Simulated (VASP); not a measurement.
# Ga36HN36 (a cell with a defect) in VASP: single point with PBE

Aim: the single point of Ga36HN36 (a cell with a defect) with PBE.

Program: VASP 6.6.1. These are calculated values, not measurements. Logs are shortened: lines on timing, memory, paths and dates and some standing lists are left out, and cuts for length are marked.

## Step 1: The cell of the first run

The cell holds a defect, 73 atoms: a = 9.656 Å, b = 9.656 Å, c = 10.487 Å, α = 90.00°, β = 90.00°, γ = 120.00°.

## Step 2: Single point, PBE

Contents of INCAR:

```
SYSTEM = Ga36HN36
PREC = Accurate ; ENCUT = 520
EDIFF = 1E-6 ; ISMEAR = 0
SIGMA = 0.01 ; LREAL = Auto
LASPH = .True. ; NELM = 120
ALGO = Normal ; ISIF = 2
LWAVE = .False. ; LCHARG = .False.
GGA = PE ; NELECT = 648.0
NBANDS = 366 ; GGA_COMPAT = .False.
ISYM = -1
```

Contents of KPOINTS:

```
explicit points
1
Reciprocal
  0.25000000   0.25000000   0.25000000 1
```

Contents of POSCAR:

```
Ga36HN36
1.0
    9.6558640376      0.0000000000      0.0000000000
   -4.8279320188      8.3622235521      0.0000000000
    0.0000000000      0.0000000000     10.4870679900
Ga N H
36 36 1
Direct
    0.2224181706      0.1092014543      0.2492812418
    0.1122486918      0.2222452717      0.4982776522
    0.2223687108      0.1106239535      0.7484559351
    0.1101611604      0.2208618563      0.9967666399
    0.2149182417      0.4402720446      0.2500749095
    0.1122728027      0.5573680556      0.4982579980
    0.2210971881      0.4436601418      0.7455352691
    0.1101298882      0.5565995084      0.9969058781
    0.2224618850      0.7792046247      0.2492355489
    0.1112320651      0.8892606389      0.4992757998
    0.2224370925      0.7779876817      0.7484667298
    0.1103737712      0.8888385336      0.9981476471
    0.5573288552      0.1119621029      0.2490094918
    0.4439945278      0.2205783528      0.5007529447
    0.5566520214      0.1115466079      0.7490892739
    0.4438843254      0.2219794140      0.9975475382
    0.5590124471      0.4322404474      0.2561530624
    0.4465627722      0.5570712867      0.4992498103
    0.5565239930      0.4437883607      0.7469235013
    0.4386271608      0.5533842280      0.9838079719
    0.5589544784      0.7933958741      0.2561385451
    0.4440991653      0.8910344604      0.5006824446
    0.5566254168      0.7792451626      0.7467602632
    0.4439844180      0.8896599570      0.9975299096
    0.8907883680      0.1122491768      0.2483762879
    0.7788913359      0.2232183073      0.4987634064
    0.8894982152      0.1115254471      0.7481284117
    0.7777586942      0.2226296052      0.9981534489
    0.8909116376      0.4447215648      0.2484293584
    0.7802698551      0.5567949054      0.4998965001
    0.8894688293      0.4443188927      0.7481795782
    0.7772859371      0.5553142451      0.9974753891
    0.8896079739      0.7777667769      0.2499007446
    0.7803786762      0.8910197525      0.4998464489
    0.8894175410      0.7778161025      0.7488375992
    0.7774053544      0.8895156058      0.9972842338
    0.2229708584      0.1113381018      0.4368956151
    0.1149208798      0.2237723631      0.1857012764
    0.2218230523      0.1109454049      0.9368659846
    0.1115665769      0.2219220862      0.6859378662
    0.2255866765      0.4464298045      0.4349596624
    0.1151266286      0.5570474722      0.1858634685
    0.2176376683      0.4424605377      0.9347052892
    0.1115834293      0.5558866484      0.6859378392
    0.2230166094      0.7789774176      0.4368548210
    0.1102891177      0.8881203439      0.1867259041
    0.2219034685      0.7782112082      0.9369167313
    0.1112646952      0.8887089266      0.6871496014
    0.5566740940      0.1121592356      0.4369747229
    0.4436785742      0.2194670286      0.1864960811
    0.5556958321      0.1116948635      0.9373286220
    0.4446149452      0.2214603627      0.6877519485
    0.5564233811      0.4438448542      0.4399666059
    0.4630883917      0.5655289539      0.1824681264
    0.5544603318      0.4441749120      0.9360324537
    0.4449404630      0.5556873307      0.6870008830
    0.5565752107      0.7802224577      0.4399526628
    0.4437795662      0.8908846255      0.1864895185
    0.5547176421      0.7782477476      0.9357938484
    0.4446590756      0.8895632085      0.6876650376
    0.8904304636      0.1124663374      0.4361644416
    0.7794901297      0.2227662966      0.1867669291
    0.8883416684      0.1111309498      0.9367955377
    0.7784836515      0.2224027873      0.6867994198
    0.8904479508      0.4454348448      0.4362917607
    0.7773217923      0.5545753558      0.1872880504
    0.8882499710      0.4446883510      0.9368591191
    0.7787615414      0.5557372855      0.6872859208
    0.8890767760      0.7782575579      0.4373778898
    0.7772569767      0.8884562180      0.1870074442
    0.8879553128      0.7776636779      0.9374141102
    0.7788825088      0.8894014007      0.6872141531
    0.5814084893      0.6243628788      0.1502637638
```

Potentials or basis: VASP PAW PBE potentials, release 64 (Ga_d, N, H).

The run is started by

```bash
> cat potpaw_PBE.64/Ga_d/POTCAR potpaw_PBE.64/N/POTCAR potpaw_PBE.64/H/POTCAR > POTCAR
> mpirun -np 1 vasp_std > vasp.out
```

OUTCAR:

```text
SYSTEM = Ga36HN36
   PREC = Accurate
   ENCUT = 520
   EDIFF = 1E-6
   ISMEAR = 0
   LREAL = Auto
   LASPH = .True.
   NELM = 120
   ISIF = 2
   GGA = PE
   NELECT = 648.0
   ISYM = -1

 ion  position               nearest neighbor table
   1  0.222  0.109  0.249-  46 1.96  50 1.96  37 1.97  38 1.97
   2  0.112  0.222  0.498-  37 1.96  61 1.97  40 1.97  41 1.99
   3  0.222  0.111  0.748-  48 1.96  52 1.96  40 1.97  39 1.98
   4  0.110  0.221  0.997-  39 1.96  63 1.96  43 1.96  38 1.98
   5  0.215  0.440  0.250-  38 1.93  42 1.93  41 1.94  54 2.19
   6  0.112  0.557  0.498-  45 1.96  65 1.97  44 1.97  41 1.99
[... 45 lines left out ...]
  52  0.445  0.221  0.688-  19 1.96  14 1.96  15 1.96   3 1.96
  53  0.556  0.444  0.440-  17 1.93  18 1.97  14 1.97  30 1.97
  54  0.463  0.566  0.182-  73 1.05  21 2.06  17 2.07  20 2.09   5 2.19
  55  0.554  0.444  0.936-  20 1.95  16 1.97  32 1.97  19 1.98
  56  0.445  0.556  0.687-  18 1.97   7 1.97  19 1.97  23 1.97
  57  0.557  0.780  0.440-  21 1.93  18 1.97  22 1.97  34 1.97
  58  0.444  0.891  0.186-  21 1.92  13 1.96   9 1.96  24 1.98
  59  0.555  0.778  0.936-  20 1.95  24 1.97  36 1.97  23 1.98
  60  0.445  0.890  0.688-  23 1.96  22 1.96  11 1.96  15 1.96
[... 10 lines left out ...]
  71  0.888  0.778  0.937-  36 1.96  32 1.96  12 1.97  35 1.98
  72  0.779  0.889  0.687-  23 1.96  27 1.96  34 1.96  35 1.97
  73  0.581  0.624  0.150-  54 1.05

IMPORTANT INFORMATION: All symmetrisations will be switched off!
NOSYMM: (Re-)initialisation of all symmetry stuff for point group C_1.

----------------------------------------------------------------------------------------

                                     Primitive cell

  volume of cell :     846.7730

  direct lattice vectors                    reciprocal lattice vectors
     9.655864038  0.000000000  0.000000000     0.103564010  0.059792709  0.000000000
    -4.827932019  8.362223552  0.000000000     0.000000000  0.119585418  0.000000000
     0.000000000  0.000000000 10.487067990     0.000000000  0.000000000  0.095355537

  length of vectors
     9.655864038  9.655864038 10.487067990     0.119585418  0.119585418  0.095355537

  position of ions in fractional coordinates (direct lattice)
     0.222418171  0.109201454  0.249281242
     0.112248692  0.222245272  0.498277652
     0.222368711  0.110623954  0.748455935
     0.110161160  0.220861856  0.996766640
     0.214918242  0.440272045  0.250074910
     0.112272803  0.557368056  0.498257998
[... 65 lines left out ...]
     0.778882509  0.889401401  0.687214153
     0.581408489  0.624362879  0.150263764

  ion indices of the primitive-cell ions
   primitive index   ion index
                 1           1
                 2           2
                 3           3
                 4           4
                 5           5
                 6           6
[... 65 lines left out ...]
                72          72
                73          73

----------------------------------------------------------------------------------------

 KPOINTS: explicit points

Read explicit list of k-points.

 Found      1 k-points:

 Following reciprocal coordinates:
            Coordinates               Weight
  0.250000  0.250000  0.250000      1.000000
   k-points           NKPTS =      1   k-points in BZ     NKDIM =      1   number of bands    NBANDS=    366
   number of dos      NEDOS =    301   number of ions     NIONS =     73
   total plane-waves  NPLWV = 414720
   dimension x,y,z NGX =    72 NGY =   72 NGZ =   80
   dimension x,y,z NGXF=   144 NGYF=  144 NGZF=  160
   ions per type =              36  36   1
   NGX,Y,Z   is equivalent  to a cutoff of  12.40, 12.40, 12.68 a.u.
   NGXF,Y,Z  is equivalent  to a cutoff of  24.79, 24.79, 25.36 a.u.
 SYSTEM =  Ga36HN36
   PREC   = accura    normal or accurate (medium, high low for compatibility)
   ISTART =      0    job   : 0-new  1-cont  2-samecut
   ICHARG =      2    charge: 1-file 2-atom 10-const
   ISPIN  =      1    spin polarized calculation?
   LNONCOLLINEAR =      F non collinear calculations
   LSORBIT =      F    spin-orbit coupling
   LASPH  =      T    aspherical Exc in radial PAW
   ENCUT  =  520.0 eV  38.22 Ry    6.18 a.u.  17.95 17.95 19.50*2*pi/ulx,y,z
   NELM   =    120;   NELMIN=  2; NELMDL= -5     # of ELM steps
   EDIFF  = 0.1E-05   stopping-criterion for ELM
   LREAL  =      T    real-space projection
   EDIFFG = 0.1E-04   stopping-criterion for IOM
   NSW    =      0    number of steps for IOM
   IBRION =     -1    ionic relax: 0-MD 1-quasi-New 2-CG
   NFREE  =      0    steps in history (QN), initial steepest desc. (CG)
   ISIF   =      2    stress and relaxation
   ISYM   =     -1    0-nonsym 1-usesym 2-fastsym
   POTIM  = 0.5000    time-step for ionic-motion
   TEBEG  =    0.0;   TEEND  =   0.0 temperature during run
   PSTRESS=    0.0 pullay stress
   NELECT =     648.0000    total number of electrons
   NUPDOWN=      -1.0000    fix difference up-down
   EMIN   =  10.00;   EMAX   =-10.00  energy-range for DOS
   EFERMI =   0.00;   METHOD = LEGACY
   ISMEAR =     0;   SIGMA  =   0.01  broadening in eV -4-tet -1-fermi 0-gaus
   EFERMI_NEDOS =   21; number of points for ismear=-14 and -15
   IALGO  =     38    algorithm
   IMIX   =      4    mixing-type and parameters
     AMIX     =   0.40;   BMIX     =  1.00
     AMIX_MAG =   1.60;   BMIX_MAG =  1.00
  volume/ion in A,a.u.               =      11.60        78.28
  Fermi-wavevector in a.u.,A,eV,Ry     =   1.497422  2.829717 30.507965  2.242272
  Thomas-Fermi vector in A             =   2.609312
   LORBIT       =      0    0 simple, 1 ext, 2 COOP (PROOUT), +10 PAW based schemes
   GGA     = PE    functional components
   LHFCALC =     F    Hartree Fock is set to
   AEXX    =    0.0000 exact exchange contribution
   IVDW    =     0    specifies the selected vdW correction
   LEPSILON=     F    determine dielectric tensor
   LRPA    =     F    only Hartree local field effects (RPA)
 non-spin polarized calculation
 Gauss-broadening in eV      SIGMA  =   0.01
  energy-cutoff  :      520.00
  volume of cell :      846.77
 maximum number of plane-waves:     22813
 NGX is ok and might be reduce to    72
   NGX = 35   NGY = 35   NGZ = 39

 number of electron     647.9999827 magnetization

 Free energy of the ion-electron system (eV)
  ---------------------------------------------------
  ext. energy  EPLUGINS =         0.00000000
  ---------------------------------------------------
  free energy    TOTEN  =      -447.98630193 eV

  energy without entropy =     -447.98630193  energy(sigma->0) =     -447.98630193

 E-fermi :   4.8020     XC(G=0): -11.5172

 val. band max:        4.7190467494   @ k =   0.2500   0.2500   0.2500
 cond. band min:       8.1704580970   @ k =   0.2500   0.2500   0.2500
 fundamental gap:      3.4514113476
 Fermi energy:         4.8020268514

 k-point     1 :       0.2500    0.2500    0.2500
  band No.  band energies     occupation
      1     -11.4072      2.00000
      2     -10.4945      2.00000
      3     -10.3409      2.00000
      4     -10.3145      2.00000
      5     -10.2430      2.00000
      6     -10.1414      2.00000
[... 328 lines left out ...]
    335       9.9719      0.00000
    336      10.0730      0.00000
 [bands above 336 left out]

------------------------ aborting loop because EDIFF is reached ----------------------------------------

  FORCE on cell =-STRESS in cart. coord.  units (eV):
  Direction    XX          YY          ZZ          XY          YZ          ZX
  --------------------------------------------------------------------------------------
  -------------------------------------------------------------------------------------
  Total       -7.3159158     -9.6440702     -2.9143925     -5.5602019      0.6474378      1.2748587
  in kB      -13.8424283    -18.2475242     -5.5143157    -10.5204458      1.2250156      2.4121573
  external PRESSURE =     -12.5347560 kB  Pullay stress =       0.0000000 kB

 VOLUME and BASIS-vectors are now :
 -----------------------------------------------------------------------------
  energy-cutoff  :      520.00
  volume of cell :      846.77
      direct lattice vectors                 reciprocal lattice vectors
     9.655864038  0.000000000  0.000000000     0.103564010  0.059792709  0.000000000
    -4.827932019  8.362223552  0.000000000     0.000000000  0.119585418  0.000000000
     0.000000000  0.000000000 10.487067990     0.000000000  0.000000000  0.095355537

 POSITION                                       TOTAL-FORCE (eV/Angst)
 -----------------------------------------------------------------------------------
      1.62042      0.91317      2.61423        -0.001496     -0.001395     -0.006815
      0.01087      1.85846      5.22547        -0.002637     -0.006759     -0.010143
      1.61308      0.92506      7.84911         0.002415      0.000347      0.007355
     -0.00260      1.84690     10.45316        -0.002036     -0.000666      0.005974
     -0.05038      3.68165      2.62255        -0.008045     -0.007189     -0.000318
     -1.60684      4.66084      5.22527        -0.007747      0.004440     -0.007489
[... 65 lines left out ...]
      3.22681      7.43737      7.20686         0.001419     -0.002063      0.004742
      2.59962      5.22106      1.57583         0.025051      0.017356     -0.010635
 -----------------------------------------------------------------------------------
    total drift:                                0.007850      0.004900     -0.022093

  FREE ENERGIE OF THE ION-ELECTRON SYSTEM (eV)
  ---------------------------------------------------
  free  energy   TOTEN  =      -447.9863019268 eV

  energy  without entropy=     -447.9863019268  energy(sigma->0) =     -447.98630193
```

It took 21 min on 1 thread of Intel Xeon Platinum 8259CL at 2.50GHz (Skylake/Cascade Lake), shared host; peak memory 0.94 GiB.

What came out:

```
Free energy   : -447.9863 eV
Largest force : 0.032 eV/Å
```

Forces in eV/Å, atoms in the order of the input:
```
Ga  -0.001 -0.001 -0.007
Ga  -0.003 -0.007 -0.010
Ga   0.002  0.000  0.007
Ga  -0.002 -0.001  0.006
Ga  -0.008 -0.007  0.000
Ga  -0.008  0.004 -0.007
Ga  -0.002  0.004  0.003
Ga  -0.001 -0.003 -0.001
Ga  -0.001  0.004 -0.002
Ga  -0.005 -0.002 -0.009
Ga   0.001  0.000  0.007
Ga  -0.009 -0.006  0.006
Ga   0.000  0.003 -0.002
Ga   0.000  0.000 -0.007
Ga   0.004  0.000  0.007
Ga  -0.004  0.004  0.006
Ga   0.010 -0.022  0.017
Ga   0.005  0.003 -0.013
Ga   0.003  0.001  0.008
Ga  -0.003 -0.007 -0.012
Ga  -0.011  0.016  0.007
Ga  -0.005 -0.001 -0.005
Ga   0.002  0.005  0.008
Ga   0.002 -0.009  0.005
Ga  -0.001 -0.009 -0.008
Ga   0.006  0.000 -0.010
Ga  -0.001 -0.003  0.006
Ga   0.000  0.001  0.006
Ga  -0.012 -0.004 -0.002
Ga   0.003  0.007 -0.015
Ga   0.002  0.001  0.005
Ga   0.000  0.000  0.005
Ga  -0.006 -0.001 -0.004
Ga   0.005 -0.002 -0.011
Ga  -0.005  0.002  0.010
Ga   0.001 -0.006  0.011
N   -0.001 -0.001  0.006
N    0.011  0.008 -0.004
N    0.000  0.003 -0.006
N    0.003  0.003  0.001
N    0.008  0.004 -0.001
N    0.012  0.002 -0.005
N   -0.006 -0.002 -0.003
N    0.004 -0.003  0.002
N    0.002 -0.002  0.004
N    0.003  0.005 -0.002
N   -0.001 -0.002 -0.004
N    0.003  0.002  0.002
N    0.000 -0.001  0.001
N   -0.001  0.000 -0.009
N    0.002  0.006 -0.006
N   -0.004 -0.003  0.000
N   -0.005  0.000  0.002
N   -0.025  0.002  0.010
N    0.001 -0.002 -0.001
N   -0.001 -0.002  0.010
N    0.001 -0.010  0.005
N    0.004 -0.008 -0.007
N   -0.003  0.001  0.001
N   -0.003  0.001  0.001
N   -0.004  0.005  0.013
N   -0.004  0.003 -0.001
N    0.002  0.005 -0.008
N   -0.002 -0.001  0.003
N    0.001 -0.001  0.004
N    0.006  0.001 -0.002
N    0.003  0.001 -0.005
N    0.001 -0.001  0.004
N    0.001 -0.003  0.006
N    0.005  0.005 -0.004
N    0.002  0.001 -0.006
N    0.001 -0.002  0.005
H    0.025  0.017 -0.011
```

Caveat: the cell carries a net charge on a neutralising background, which shifts energy and pressure; the cell is charged against a uniform background, so pressure and absolute levels hang on convention.
